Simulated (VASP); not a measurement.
# Be3Te4 (P1) in VASP: relaxation of cell and atoms with PBE

Aim: the relaxation of cell and atoms of Be3Te4 with PBE.

All numbers are computed with VASP 6.6.1; they aren't measurements. Logs are shortened: lines on timing, memory, paths and dates and some standing lists are left out, and cuts for length are marked.

### Step 1. The cell of the first run

The typed cell holds 7 atoms: a = 5.459 Å, b = 5.452 Å, c = 7.030 Å, α = 112.30°, β = 112.17°, γ = 91.49°.

### Step 2. Relaxation of cell and atoms, PBE

File INCAR:

```
SYSTEM = Be3Te4
PREC = Accurate
ENCUT = 600
EDIFF = 1E-6
ISMEAR = 0
SIGMA = 0.2
LREAL = .FALSE.
LASPH = .TRUE.
NELM = 60
ALGO = Normal
ISIF = 3
LWAVE = .FALSE.
LCHARG = .FALSE.
GGA = PE
IBRION = 2
NSW = 80
EDIFFG = -0.025
```

File KPOINTS:

```
Automatic mesh
0
G
  4 4 4
  0 0 0
```

File POSCAR:

```
Be3Te4
1.0
    5.4588697089     -0.0710821871      0.0023247540
   -0.0710821871      5.4515500369     -0.0060126483
   -2.6913430377     -2.6968310106      5.9084754571
Be Te
3 4
Direct
    0.7776144458      0.2295379365      0.4851744573
    0.2232479822      0.7863364144      0.5205148497
    0.4928427037      0.4992872635     -0.0042459572
    0.9069590271      0.3532688092      0.2506564320
    0.3756112437      0.8779599427      0.2406675280
    0.1001160425      0.0921884590      0.7273473480
    0.6236085550      0.6614211747      0.7798853421
```

Potentials or basis: VASP PAW PBE potentials, release 64 (Be, Te).

Command:

```
$ cat potpaw_PBE.64/Be/POTCAR potpaw_PBE.64/Te/POTCAR > POTCAR
$ mpirun -np 1 vasp_std > vasp.out
```

OUTCAR:

```text
SYSTEM = Be3Te4
   PREC = Accurate
   ENCUT = 600
   EDIFF = 1E-6
   ISMEAR = 0
   LREAL = .FALSE.
   LASPH = .TRUE.
   NELM = 60
   ISIF = 3
   GGA = PE
   IBRION = 2
   NSW = 80
   EDIFFG = -0.025

 ion  position               nearest neighbor table
   1  0.778  0.230  0.485-   6 2.31   4 2.32   5 2.42   7 2.87
   2  0.223  0.786  0.521-   6 2.07   4 2.46   7 2.56   5 2.60
   3  0.493  0.499  0.996-   7 2.32   5 2.42   6 2.57   4 2.66
   4  0.907  0.353  0.251-   1 2.32   2 2.46   3 2.66
   5  0.376  0.878  0.241-   3 2.42   1 2.42   2 2.60
   6  0.100  0.092  0.727-   2 2.07   1 2.31   3 2.57   7 3.67
   7  0.624  0.661  0.780-   3 2.32   2 2.56   1 2.87   6 3.67

  LATTYP: Found a triclinic cell.
 ALAT       =     5.4520167492
 B/A-ratio  =     1.3966041187
 C/A-ratio  =     1.3003069377
 COS(alpha) =     0.0000670750
 COS(beta)  =     0.3964113755
 COS(gamma) =     0.6973405618

  Lattice vectors:

 A1 = (  -0.0710821871,   5.4515500369,  -0.0060126483)
 A2 = (   5.3877875218,   5.3804678498,  -0.0036878943)
 A3 = (  -2.7675266712,   2.7679131977,  -5.9108002111)

Analysis of symmetry for initial positions (statically):
=====================================================================
 Subroutine PRICEL returns:
 Original cell was already a primitive cell.

 Routine SETGRP: Setting up the symmetry group for a
 triclinic supercell.

 Subroutine GETGRP returns: Found  1 space group operations
 (whereof  1 operations were pure point group operations)
 out of a pool of  2 trial point group operations.

The static configuration has the point symmetry C_1 .

Analysis of symmetry for dynamics (positions and initial velocities):
=====================================================================
 Subroutine PRICEL returns:
 Original cell was already a primitive cell.

 Routine SETGRP: Setting up the symmetry group for a
 triclinic supercell.

 Subroutine GETGRP returns: Found  1 space group operations
 (whereof  1 operations were pure point group operations)
 out of a pool of  2 trial point group operations.

The dynamic configuration has the point symmetry C_1 .

 Subroutine INISYM returns: Found  1 space group operations
 (whereof  1 operations are pure point group operations),
 and found     1 'primitive' translations

----------------------------------------------------------------------------------------

                                     Primitive cell

  volume of cell :     175.7471

  direct lattice vectors                    reciprocal lattice vectors
     5.458869709 -0.071082187  0.002324754     0.183184405  0.002481801  0.084574282
    -0.071082187  5.451550037 -0.006012648     0.002354052  0.183558350  0.084854615
    -2.691343038 -2.696831011  5.908475457    -0.000069680  0.000185818  0.169301471

  length of vectors
     5.459332979  5.452016749  7.030384561     0.201780808  0.202236286  0.169301587

  position of ions in fractional coordinates (direct lattice)
     0.777614446  0.229537937  0.485174457
     0.223247982  0.786336414  0.520514850
     0.492842704  0.499287264  0.995754043
     0.906959027  0.353268809  0.250656432
     0.375611244  0.877959943  0.240667528
     0.100116042  0.092188459  0.727347348
     0.623608555  0.661421175  0.779885342

  ion indices of the primitive-cell ions
   primitive index   ion index
                 1           1
                 2           2
                 3           3
                 4           4
                 5           5
                 6           6
                 7           7

----------------------------------------------------------------------------------------

 KPOINTS: Automatic mesh

Automatic generation of k-mesh.
 Grid dimensions read from file:
 generate k-points for:    4    4    4

 Generating k-lattice:

  Cartesian coordinates                     Fractional coordinates (reciprocal lattice)
     0.045796101  0.000620450  0.021143571     0.250000000  0.000000000 -0.000000000
     0.000588513  0.045889588  0.021213654    -0.000000000  0.250000000  0.000000000
    -0.000017420  0.000046455  0.042325368    -0.000000000 -0.000000000  0.250000000

  Length of vectors
     0.050445202  0.050559071  0.042325397

  Shift w.r.t. Gamma in fractional coordinates (k-lattice)
     0.000000000  0.000000000  0.000000000

 Subroutine IBZKPT returns following result:
 ===========================================

 Found     36 irreducible k-points:

 Following reciprocal coordinates:
            Coordinates               Weight
  0.000000  0.000000  0.000000      1.000000
  0.250000  0.000000  0.000000      2.000000
  0.500000  0.000000  0.000000      1.000000
  0.000000  0.250000  0.000000      2.000000
  0.250000  0.250000  0.000000      2.000000
  0.500000  0.250000  0.000000      2.000000
[... 16 lines left out ...]
 -0.000000 -0.250000  0.250000      2.000000
  0.250000 -0.250000  0.250000      2.000000
 [... further k-points ...]
   k-points           NKPTS =     36   k-points in BZ     NKDIM =     36   number of bands    NBANDS=     19
   number of dos      NEDOS =    301   number of ions     NIONS =      7
   total plane-waves  NPLWV = 129024
   dimension x,y,z NGX =    48 NGY =   48 NGZ =   56
   dimension x,y,z NGXF=    96 NGYF=   96 NGZF=  112
   ions per type =               3   4
   NGX,Y,Z   is equivalent  to a cutoff of  14.62, 14.64, 13.24 a.u.
   NGXF,Y,Z  is equivalent  to a cutoff of  29.23, 29.27, 26.48 a.u.
 SYSTEM =  Be3Te4
   PREC   = accura    normal or accurate (medium, high low for compatibility)
   ISTART =      0    job   : 0-new  1-cont  2-samecut
   ICHARG =      2    charge: 1-file 2-atom 10-const
   ISPIN  =      1    spin polarized calculation?
   LNONCOLLINEAR =      F non collinear calculations
   LSORBIT =      F    spin-orbit coupling
   LASPH  =      T    aspherical Exc in radial PAW
   ENCUT  =  600.0 eV  44.10 Ry    6.64 a.u.  10.90 10.89 14.04*2*pi/ulx,y,z
   NELM   =     60;   NELMIN=  2; NELMDL= -5     # of ELM steps
   EDIFF  = 0.1E-05   stopping-criterion for ELM
   LREAL  =      F    real-space projection
   EDIFFG = -.3E-01   stopping-criterion for IOM
   NSW    =     80    number of steps for IOM
   IBRION =      2    ionic relax: 0-MD 1-quasi-New 2-CG
   NFREE  =      1    steps in history (QN), initial steepest desc. (CG)
   ISIF   =      3    stress and relaxation
   ISYM   =      2    0-nonsym 1-usesym 2-fastsym
   POTIM  = 0.5000    time-step for ionic-motion
   TEBEG  =    0.0;   TEEND  =   0.0 temperature during run
   PSTRESS=    0.0 pullay stress
   NELECT =      30.0000    total number of electrons
   NUPDOWN=      -1.0000    fix difference up-down
   EMIN   =  10.00;   EMAX   =-10.00  energy-range for DOS
   EFERMI =   0.00;   METHOD = LEGACY
   ISMEAR =     0;   SIGMA  =   0.20  broadening in eV -4-tet -1-fermi 0-gaus
   EFERMI_NEDOS =   21; number of points for ismear=-14 and -15
   IALGO  =     38    algorithm
   IMIX   =      4    mixing-type and parameters
     AMIX     =   0.40;   BMIX     =  1.00
     AMIX_MAG =   1.60;   BMIX_MAG =  1.00
  volume/ion in A,a.u.               =      25.11       169.43
  Fermi-wavevector in a.u.,A,eV,Ry     =   0.908139  1.716135 11.220957  0.824717
  Thomas-Fermi vector in A             =   2.032030
   LORBIT       =      0    0 simple, 1 ext, 2 COOP (PROOUT), +10 PAW based schemes
   GGA     = PE    functional components
   LHFCALC =     F    Hartree Fock is set to
   AEXX    =    0.0000 exact exchange contribution
   IVDW    =     0    specifies the selected vdW correction
   LEPSILON=     F    determine dielectric tensor
   LRPA    =     F    only Hartree local field effects (RPA)
 conjugate gradient relaxation of ions
 non-spin polarized calculation
 Gauss-broadening in eV      SIGMA  =   0.20
  energy-cutoff  :      600.00
  volume of cell :      175.75
 maximum number of plane-waves:      5920
 NGX is ok and might be reduce to    48

--------------------------------------- Ionic step        1  -------------------------------------------

 number of electron      30.0000000 magnetization

 Free energy of the ion-electron system (eV)
  ---------------------------------------------------
  ext. energy  EPLUGINS =         0.00000000
  ---------------------------------------------------
  free energy    TOTEN  =       -23.80241289 eV

  energy without entropy =      -23.71549141  energy(sigma->0) =      -23.75895215

------------------------ aborting loop because EDIFF is reached ----------------------------------------

  FORCE on cell =-STRESS in cart. coord.  units (eV):
  Direction    XX          YY          ZZ          XY          YZ          ZX
  --------------------------------------------------------------------------------------
  -------------------------------------------------------------------------------------
  Total        2.1060363      1.4234810      0.8123592     -0.8915428      0.5970337     -2.8675571
  in kB       19.1994231     12.9769906      7.4057738     -8.1276415      5.4427851    -26.1417349
  external PRESSURE =      13.1940625 kB  Pullay stress =       0.0000000 kB
[... 104 lines left out ...]
  FREE ENERGIE OF THE ION-ELECTRON SYSTEM (eV)
  ---------------------------------------------------
  free  energy   TOTEN  =       -24.4628554846 eV

  energy  without entropy=      -24.3780196226  energy(sigma->0) =      -24.42043755

[... ionic steps 4 to 13 ...]

--------------------------------------- Ionic step       14  -------------------------------------------

 number of electron      30.0000000 magnetization

------------------------ aborting loop because EDIFF is reached ----------------------------------------
[... 77 lines left out ...]
--------------------------------------- Ionic step       16  -------------------------------------------

 number of electron      30.0000000 magnetization

 Free energy of the ion-electron system (eV)
  ---------------------------------------------------
  ext. energy  EPLUGINS =         0.00000000
  ---------------------------------------------------
  free energy    TOTEN  =       -24.88033205 eV

  energy without entropy =      -24.80364963  energy(sigma->0) =      -24.84199084

 E-fermi :   4.5122     XC(G=0):  -8.9697

 val. band max:        4.5092712671   @ k =  -0.2500   0.2500   0.2500
 cond. band min:       4.5245293845   @ k =   0.2500   0.5000   0.0000
 fundamental gap:      0.0152581174
 Fermi energy:         4.5122415859

 k-point     1 :       0.0000    0.0000    0.0000
  band No.  band energies     occupation
      1      -7.4170      2.00000
      2      -5.6954      2.00000
      3      -5.4472      2.00000
      4      -5.4458      2.00000
      5      -0.3375      2.00000
      6       0.1962      2.00000
[... 505 lines left out ...]
      6       0.0523      2.00000
[... 11 lines left out ...]
     18       8.1846      0.00000
     19       8.4367      0.00000

 [... further k-points ...]

------------------------ aborting loop because EDIFF is reached ----------------------------------------

  FORCE on cell =-STRESS in cart. coord.  units (eV):
  Direction    XX          YY          ZZ          XY          YZ          ZX
  --------------------------------------------------------------------------------------
  -------------------------------------------------------------------------------------
  Total        0.0717622     -0.0099611      0.0707779      0.0191794     -0.0149199     -0.0182409
  in kB        0.6632557     -0.0920642      0.6541579      0.1772634     -0.1378956     -0.1685900
  external PRESSURE =       0.4084498 kB  Pullay stress =       0.0000000 kB
[... 22 lines left out ...]
  FREE ENERGIE OF THE ION-ELECTRON SYSTEM (eV)
  ---------------------------------------------------
  free  energy   TOTEN  =       -24.8803320538 eV

  energy  without entropy=      -24.8036496336  energy(sigma->0) =      -24.84199084

 reached required accuracy - stopping structural energy minimisation
```

Run time: 35 min. Hardware: 1 thread of Intel Xeon Platinum 8259CL at 2.50GHz (Skylake/Cascade Lake), shared host; peak memory 0.43 GiB.

Results:

```yaml
Free_energy: -24.8803 eV
Relaxed_volume: 24.76 Å³/atom
Relaxed_cell: a = 5.469 Å, b = 5.487 Å, c = 6.947 Å, α = 113.25°, β = 112.97°, γ = 90.04°
Space_group_after_relaxing_to_0.1_Å: I-42m (No. 121)
Energy_gained_by_relaxing: 154.0 meV/atom
Ionic_steps: 16
Pressure_after_relaxing: 0.0 GPa
Largest_force_after_relaxing: 0.020 eV/Å
Band_gap_on_the_k_mesh: zero (bands 15 and 16 overlap by 1.10 eV)
```

Forces in eV/Å, atoms in the order of the input:
```
Be  -0.009 -0.007 -0.003
Be   0.003  0.006  0.009
Be   0.012  0.009  0.000
Te  -0.009 -0.006  0.017
Te  -0.008  0.015 -0.007
Te  -0.005 -0.009 -0.017
Te   0.016 -0.007  0.000
```

Step by step:
```csv
step,energy change (eV),largest force (eV/Å),pressure (GPa),volume (Å³)
1,0.0000,3.9230,1.32,175.75
2,-0.6578,0.8716,-1.78,180.98
3,-0.6604,0.9173,-1.65,180.49
4,-0.8864,0.7866,-0.56,174.52
5,-0.9852,0.5818,1.28,167.83
6,-1.0396,0.3083,0.28,171.07
7,-1.0397,0.3089,0.24,171.22
8,-1.0613,0.1902,-0.15,172.68
9,-1.0642,0.1874,-0.33,173.47
10,-1.0709,0.1151,0.11,172.29
11,-1.0711,0.1146,0.20,172.05
12,-1.0741,0.0777,0.05,172.73
13,-1.0749,0.0872,-0.07,173.33
14,-1.0771,0.0456,-0.05,173.47
15,-1.0774,0.0459,-0.04,173.55
16,-1.0779,0.0203,0.04,173.35
```

Final structure:
```xyz
7
Lattice="5.4691 -0.0012 0.0110 -0.0027 5.4865 0.0011 -2.7236 -2.7445 5.7710" Properties=species:S:1:pos:R:3 pbc="T T T"
Be    2.7452    0.0019    2.8943
Be   -0.0022    2.7393    2.8886
Be    2.7306    2.7397    0.0073
Te    4.1382    1.3427    1.4377
Te    1.3454    4.1394    1.4504
Te   -1.3913   -1.3974    4.3392
Te    1.3961    1.3996    4.3381
```

Levels at points of the mesh, in eV from the Fermi level:
```
           k point  band 12  band 13  band 14  band 15  band 16  band 17  band 18  band 19
(0.00, 0.00, 0.00)    -1.58    -1.57     0.58     0.84     0.85     2.86     3.61     4.50
(0.50, 0.00, 0.00)    -1.67    -1.63    -0.88    -0.54    -0.24     3.95     4.44     4.82
(0.00, 0.50, 0.00)    -1.69    -1.61    -0.88    -0.54    -0.26     3.97     4.42     4.82
(0.50, 0.50, 0.00)    -0.62    -0.56    -0.37     0.37     0.42     3.64     4.00     4.47
(0.00, 0.00, 0.50)    -1.46    -1.15    -1.14    -0.20    -0.19     2.67     2.68     3.05
(0.50, 0.00, 0.50)    -1.69    -1.61    -0.87    -0.55    -0.25     3.95     4.45     4.82
(0.00, 0.50, 0.50)    -1.68    -1.61    -0.88    -0.55    -0.25     3.97     4.43     4.81
(0.50, 0.50, 0.50)    -0.62    -0.56    -0.37     0.37     0.42     3.65     4.00     4.46
```

Caveat: spin-orbit coupling is left out, which moves the levels of the heavy elements.
